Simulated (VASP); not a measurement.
# BaTe (F-43m) in VASP: a series of runs

Aim: see how the results for BaTe move with the level of theory and the settings. Levels: PBE, LDA. Tasks: single point.

All numbers are computed with VASP 6.6.1; they aren't measurements. Logs are shortened: lines on timing, memory, paths and dates and some standing lists are left out, and cuts for length are marked.

## Step 1: The cell of the first run

The structure is cubic, space group F-43m (No. 216). The conventional cell has a = 7.828 Å, b = 7.828 Å, c = 7.828 Å, α = 90.00°, β = 90.00°, γ = 90.00°. Within 4.5 Å of Ba (site symmetry -43m) lie 4 Te at 3.39 Å. Te (site symmetry -43m) has 4 Ba at 3.39 Å within 4.5 Å.

## Step 2: Single point, PBE

INCAR reads:

```
SYSTEM = BaTe
ALGO     = Normal         ! electronic algorithm
EDIFF    = 1E-6           ! SCF threshold, eV
ENCUT    = 520            ! plane-wave cutoff, eV
GGA      = PE             ! functional
ISIF     = 2              ! what is computed and relaxed
ISMEAR   = 0              ! smearing method
LASPH    = .True.         ! aspherical terms in the spheres
LCHARG   = .False.        ! write CHGCAR
LREAL    = .False.        ! projectors in reciprocal space
LWAVE    = .False.        ! write WAVECAR
NBANDS   = 15             ! bands
NELM     = 60             ! most SCF steps
PREC     = Accurate       ! precision mode
SIGMA    = 0.01           ! smearing width, eV
```

KPOINTS reads:

```
k-points
0
Gamma
  4 4 4
  0 0 0
```

POSCAR reads:

```
BaTe
1.0
    0.0000000000      3.9141586622      3.9141586622
    3.9141586622      0.0000000000      3.9141586622
    3.9141586622      3.9141586622      0.0000000000
Ba Te
1 1
Direct
    0.0000000000      0.0000000000      0.0000000000
    0.2500000000      0.2500000000      0.2500000000
```

Potentials or basis: VASP PAW PBE potentials, release 64 (Ba_sv, Te).

Run with:

```
$ cat potpaw_PBE.64/Ba_sv/POTCAR potpaw_PBE.64/Te/POTCAR > POTCAR
$ mpirun -np 1 vasp_std > vasp.out
```

OUTCAR:

```text
SYSTEM = BaTe
   EDIFF = 1E-6
   ENCUT = 520
   GGA = PE
   ISIF = 2
   ISMEAR = 0
   LASPH = .True.
   LREAL = .False.
   NELM = 60
   PREC = Accurate

 ion  position               nearest neighbor table
   1  0.000  0.000  0.000-   2 3.39   2 3.39   2 3.39   2 3.39
   2  0.250  0.250  0.250-   1 3.39   1 3.39   1 3.39   1 3.39

  LATTYP: Found a face centered cubic cell.
 ALAT       =     7.8283173244

  Lattice vectors:

 A1 = (   0.0000000000,   3.9141586622,   3.9141586622)
 A2 = (   3.9141586622,   0.0000000000,   3.9141586622)
 A3 = (   3.9141586622,   3.9141586622,   0.0000000000)

Analysis of symmetry for initial positions (statically):
=====================================================================
 Subroutine PRICEL returns:
 Original cell was already a primitive cell.

 Routine SETGRP: Setting up the symmetry group for a
 face centered cubic supercell.

 Subroutine GETGRP returns: Found 24 space group operations
 (whereof 24 operations were pure point group operations)
 out of a pool of 48 trial point group operations.

The static configuration has the point symmetry T_d .

Analysis of symmetry for dynamics (positions and initial velocities):
=====================================================================
 Subroutine PRICEL returns:
 Original cell was already a primitive cell.

 Routine SETGRP: Setting up the symmetry group for a
 face centered cubic supercell.

 Subroutine GETGRP returns: Found 24 space group operations
 (whereof 24 operations were pure point group operations)
 out of a pool of 48 trial point group operations.

The dynamic configuration has the point symmetry T_d .

 Subroutine INISYM returns: Found 24 space group operations
 (whereof 24 operations are pure point group operations),
 and found     1 'primitive' translations

----------------------------------------------------------------------------------------

                                     Primitive cell

  volume of cell :     119.9348

  direct lattice vectors                    reciprocal lattice vectors
     0.000000000  3.914158662  3.914158662    -0.127741373  0.127741373  0.127741373
     3.914158662  0.000000000  3.914158662     0.127741373 -0.127741373  0.127741373
     3.914158662  3.914158662  0.000000000     0.127741373  0.127741373 -0.127741373

  length of vectors
     5.535456265  5.535456265  5.535456265     0.221254548  0.221254548  0.221254548

  position of ions in fractional coordinates (direct lattice)
     0.000000000  0.000000000  0.000000000
     0.250000000  0.250000000  0.250000000

  ion indices of the primitive-cell ions
   primitive index   ion index
[... 70 lines left out ...]
   EMIN   =  10.00;   EMAX   =-10.00  energy-range for DOS
   EFERMI =   0.00;   METHOD = LEGACY
   ISMEAR =     0;   SIGMA  =   0.01  broadening in eV -4-tet -1-fermi 0-gaus
   EFERMI_NEDOS =   21; number of points for ismear=-14 and -15
   IALGO  =     38    algorithm
   IMIX   =      4    mixing-type and parameters
     AMIX     =   0.40;   BMIX     =  1.00
     AMIX_MAG =   1.60;   BMIX_MAG =  1.00
  volume/ion in A,a.u.               =      59.97       404.68
  Fermi-wavevector in a.u.,A,eV,Ry     =   0.836501  1.580757  9.520455  0.699734
  Thomas-Fermi vector in A             =   1.950236
   LORBIT       =      0    0 simple, 1 ext, 2 COOP (PROOUT), +10 PAW based schemes
   GGA     = PE    functional components
   LHFCALC =     F    Hartree Fock is set to
   AEXX    =    0.0000 exact exchange contribution
   IVDW    =     0    specifies the selected vdW correction
   LEPSILON=     F    determine dielectric tensor
   LRPA    =     F    only Hartree local field effects (RPA)
 non-spin polarized calculation
 Gauss-broadening in eV      SIGMA  =   0.01
  energy-cutoff  :      520.00
  volume of cell :      119.93
 maximum number of plane-waves:      3250
 NGX is ok and might be reduce to    42

 number of electron      16.0000000 magnetization

 Free energy of the ion-electron system (eV)
  ---------------------------------------------------
  ext. energy  EPLUGINS =         0.00000000
  ---------------------------------------------------
  free energy    TOTEN  =        -8.09081839 eV

  energy without entropy =       -8.09081839  energy(sigma->0) =       -8.09081839

 E-fermi :   0.1300     XC(G=0):  -6.6871

 val. band max:        0.0296208901   @ k =  -0.2500   0.5000   0.2500
 cond. band min:       2.6066479018   @ k =   0.0000   0.0000   0.0000
 fundamental gap:      2.5770270117
 Fermi energy:         0.1300424777

 k-point     1 :       0.0000    0.0000    0.0000
  band No.  band energies     occupation
      1     -26.8680      2.00000
      2     -12.0566      2.00000
      3     -12.0566      2.00000
      4     -12.0566      2.00000
      5      -8.6982      2.00000
      6      -0.4067      2.00000
      7      -0.4067      2.00000
      8      -0.4067      2.00000
      9       2.6066      0.00000
     10       4.1525      0.00000
     11       4.1525      0.00000
     12       6.1057      0.00000
     13       6.1057      0.00000
     14       6.1057      0.00000
[... 113 lines left out ...]
      2     -12.2327      2.00000
      3     -12.1042      2.00000
      4     -12.0910      2.00000
      5      -8.3428      2.00000
      6      -0.5448      2.00000
      7      -0.4498      2.00000
      8       0.0296      2.00000
      9       2.9447      0.00000
     10       3.7907      0.00000
     11       4.7466      0.00000
     12       5.1225      0.00000
     13       5.9268      0.00000
     14       7.1342      0.00000
     15       7.1981      0.00000

------------------------ aborting loop because EDIFF is reached ----------------------------------------

  FORCE on cell =-STRESS in cart. coord.  units (eV):
  Direction    XX          YY          ZZ          XY          YZ          ZX
  --------------------------------------------------------------------------------------
  -------------------------------------------------------------------------------------
  Total        0.1555932      0.1555932      0.1555932     -0.0000000      0.0000000     -0.0000000
  in kB        2.0785281      2.0785281      2.0785281     -0.0000000      0.0000000     -0.0000000
  external PRESSURE =       2.0785281 kB  Pullay stress =       0.0000000 kB

 VOLUME and BASIS-vectors are now :
 -----------------------------------------------------------------------------
  energy-cutoff  :      520.00
  volume of cell :      119.93
      direct lattice vectors                 reciprocal lattice vectors
     0.000000000  3.914158662  3.914158662    -0.127741373  0.127741373  0.127741373
     3.914158662  0.000000000  3.914158662     0.127741373 -0.127741373  0.127741373
     3.914158662  3.914158662  0.000000000     0.127741373  0.127741373 -0.127741373

 POSITION                                       TOTAL-FORCE (eV/Angst)
 -----------------------------------------------------------------------------------
      0.00000      0.00000      0.00000        -0.000000     -0.000000     -0.000000
      1.95708      1.95708      1.95708         0.000000      0.000000      0.000000
 -----------------------------------------------------------------------------------
    total drift:                               -0.000000     -0.000000     -0.000000

  FREE ENERGIE OF THE ION-ELECTRON SYSTEM (eV)
  ---------------------------------------------------
  free  energy   TOTEN  =        -8.0908183865 eV

  energy  without entropy=       -8.0908183865  energy(sigma->0) =       -8.09081839
```

stdout:

```text
POSCAR found type information on POSCAR BaTe
 POSCAR found :  2 types and       2 ions
 scaLAPACK will be used
 LDA part: xc-table for (Slater+PW92), standard interpolation
 POSCAR, INCAR and KPOINTS ok, starting setup
 FFT: planning ... GRIDC
 FFT: planning ... GRID_SOFT
 FFT: planning ... GRID
 WAVECAR not read
 entering main loop
```

Run time: 20 s. Hardware: 1 thread of Intel Xeon Platinum 8488C (Sapphire Rapids), shared host; peak memory 0.24 GiB.

What came out:

```
Free energy            : -8.0908 eV
Pressure               : 0.2 GPa
Band gap on the k mesh : 2.58 eV (least direct gap 2.92 eV)
```

Caveat: the structure was generated, so it needn't be the stable form of BaTe; spin-orbit coupling is left out, which moves the levels of the heavy elements. A k mesh can miss the band edges.

## Step 3: Single point, PBE

INCAR reads:

```
ALGO = Normal
EDIFF = 1E-6
ENCUT = 520
GGA = PE
ISIF = 2
ISMEAR = 0
LASPH = True
LCHARG = False
LREAL = False
LWAVE = False
NBANDS = 15
NELM = 100
PREC = Accurate
SIGMA = 0.01
```

KPOINTS reads:

```
k-points
0
Gamma
  4 4 4
```

POSCAR is that of step 2.

Potentials or basis: VASP PAW PBE potentials, release 64 (Ba_sv, Te).

Run with:

```
$ cat potpaw_PBE.64/Ba_sv/POTCAR potpaw_PBE.64/Te/POTCAR > POTCAR
$ mpirun -np 1 vasp_std > vasp.out
```

It took 18 s on 1 thread of Intel Xeon Platinum 8488C (Sapphire Rapids), shared host; peak memory 0.25 GiB.

Results (log left out):

* Free energy: -8.0908 eV
* Pressure: 0.2 GPa
* Band gap on the k mesh: 2.58 eV (least direct gap 2.92 eV)

Levels at points of the mesh, in eV from the valence-band top:
| k point | band 5 | band 6 | band 7 | band 8 | band 9 | band 10 | band 11 | band 12 |
| --- | --- | --- | --- | --- | --- | --- | --- | --- |
| (0.00, 0.00, 0.00) | -8.73 | -0.44 | -0.44 | -0.44 | 2.58 | 4.12 | 4.12 | 6.08 |
| (0.50, 0.00, 0.00) | -8.46 | -0.69 | -0.25 | -0.25 | 4.00 | 4.33 | 4.33 | 4.53 |
| (0.50, 0.50, 0.00) | -8.37 | -0.97 | 0.00 | 0.00 | 2.92 | 3.90 | 4.97 | 4.97 |

Caveat: the structure was generated, so it needn't be the stable form of BaTe; spin-orbit coupling is left out, which moves the levels of the heavy elements. A k mesh can miss the band edges.

## Step 4: Single point, LDA

INCAR reads:

```
PREC = Accurate
ENCUT = 520
EDIFF = 1E-7
ISMEAR = 0
SIGMA = 0.01
LREAL = False
LASPH = True
NELM = 80
ALGO = Normal
ISIF = 2
LWAVE = False
LCHARG = False
GGA = CA
NBANDS = 15
```

KPOINTS reads:

```
Automatic mesh
0
Gamma
  4 4 4
```

POSCAR is that of step 3.

Potentials or basis: VASP PAW LDA potentials, release 64 (Ba_sv, Te).

Run with:

```
$ cat potpaw_LDA.64/Ba_sv/POTCAR potpaw_LDA.64/Te/POTCAR > POTCAR
$ mpirun -np 1 vasp_std > vasp.out
```

Wall time 14 s (1 thread of Intel Xeon Platinum 8488C (Sapphire Rapids), shared host); peak memory 0.21 GiB.

Results (log left out):

```
Free energy            : -8.8342 eV
Pressure               : -1.3 GPa
Band gap on the k mesh : 2.31 eV (least direct gap 2.74 eV)
```

Levels at points of the mesh, in eV from the valence-band top:
| k point | band 5 | band 6 | band 7 | band 8 | band 9 | band 10 | band 11 | band 12 |
| --- | --- | --- | --- | --- | --- | --- | --- | --- |
| (0.00, 0.00, 0.00) | -8.80 | -0.44 | -0.44 | -0.44 | 2.31 | 4.02 | 4.02 | 5.97 |
| (0.50, 0.00, 0.00) | -8.53 | -0.74 | -0.26 | -0.26 | 3.84 | 4.21 | 4.21 | 4.31 |
| (0.50, 0.50, 0.00) | -8.43 | -1.01 | 0.00 | 0.00 | 2.74 | 3.76 | 4.86 | 4.88 |

Caveat: the structure was generated, so it needn't be the stable form of BaTe; spin-orbit coupling is left out, which moves the levels of the heavy elements. A k mesh can miss the band edges.
